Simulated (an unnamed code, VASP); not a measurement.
## Si11N16: VASP beside the unnamed code

```
CELL_PARAMETERS angstrom
7.66392 0.00000 0.00000
-3.83196 6.63715 0.00000
0.00000 0.00000 5.85255
ATOMIC_POSITIONS crystal
Si 0.22545 0.82348 0.37361
Si 0.40301 0.22961 0.12514
Si 0.81582 0.59127 0.12516
Si 0.17741 0.40955 0.37610
Si 0.60060 0.77630 0.37713
Si 0.77678 0.17855 0.12514
Si 0.22545 0.82348 0.87679
Si 0.40416 0.23144 0.62514
Si 0.17742 0.40958 0.87421
Si 0.60057 0.77630 0.87319
Si 0.77608 0.18028 0.62514
N 0.33458 0.67125 0.37361
N 0.66426 0.33037 0.12506
N 0.97256 0.65748 0.35958
N 0.30635 0.97236 0.12520
N 0.67071 0.70637 0.12516
N 0.32940 0.29828 0.37357
N 0.03724 0.33567 0.12515
N 0.71423 0.03869 0.37360
N 0.33457 0.67126 0.87675
N 0.65783 0.32016 0.62499
N 0.97258 0.65760 0.89078
N 0.27978 0.96324 0.62520
N 0.63444 0.69154 0.62517
N 0.32938 0.29826 0.87672
N 0.03898 0.33093 0.62515
N 0.71419 0.03870 0.87668
```

Alike in both runs: functional PBE; k mesh 1 × 1 × 1; occupations fermi-dirac, width 0.01 eV; no spin polarisation.

The unnamed code relaxed the structure, and its values are those at the end. VASP's run is a single point on that final structure, the one shown.

|  | VASP | unnamed code |
| --- | --- | --- |
| version | VASP 6.6.1 | unnamed code |
| potentials or method | VASP PAW PBE potentials, release 64 (Si, N), cutoff 520 eV | plane-wave PAW DFT |
| valence electrons in the cell | 124 | 124 |

The unnamed code gave:

| Property | Result |
| --- | --- |
| rms of the force components (eV/Å) | 0.003 |

Problem. Which values does VASP return?

Solution. rms of the force components (eV/Å): 0.006.

Run times:

- unnamed code: 4.6 s of wall time on 1 NVIDIA H100 GPU, with 2 threads of an AMD EPYC 7R13 (Zen 3).

Each time is that of a single run on a host shared with other jobs, which can slow it. The unnamed code's time covers its whole relaxation, of 6 steps. The unnamed code was a development build. These times show the scale of the cost.
